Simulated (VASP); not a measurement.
A run of VASP 6.6.1:

File INCAR:

```
PREC     = Accurate       # precision mode
ENCUT    = 600            # plane-wave cutoff, eV
EDIFF    = 1E-6           # SCF threshold, eV
ISMEAR   = 0              # smearing method
SIGMA    = 0.014          # smearing width, eV
LREAL    = False          # projectors in reciprocal space
LASPH    = True           # aspherical terms in the spheres
NELM     = 120            # most SCF steps
ALGO     = Normal         # electronic algorithm
ISIF     = 2              # what is computed and relaxed
LWAVE    = False          # write WAVECAR
LCHARG   = False          # write CHGCAR
GGA      = PE             # functional
NBANDS   = 19             # bands
GGA_COMPAT= False
```

KPOINTS

```
Automatic mesh
0
Gamma
  9 9 9
```

Contents of POSCAR:

```
ZrO2
1.0
    0.0000000000      2.5450727058      2.5450727058
    2.5450727058      0.0000000000      2.5450727058
    2.5450727058      2.5450727058      0.0000000000
Zr O
1 2
Direct
    0.0000000000      0.0000000000      0.0000000000
    0.7500000000      0.7500000000      0.7500000000
    0.2500000000      0.2500000000      0.2500000000
```

Potentials or basis: VASP PAW PBE potentials, release 64 (Zr_sv, O).

Command:

```bash
$ cat potpaw_PBE.64/Zr_sv/POTCAR potpaw_PBE.64/O/POTCAR > POTCAR
$ mpirun -np 1 vasp_std > vasp.out
```

Hardware: 1 thread of Intel Xeon 8259CL, on a shared host.

Question: Estimate the wall time of this run.

Answer: Run time: 27 s on 1 thread of Intel Xeon 8259CL, on a shared host, peak memory 0.18 GiB. Counts: scf iterations 15, k points 35.
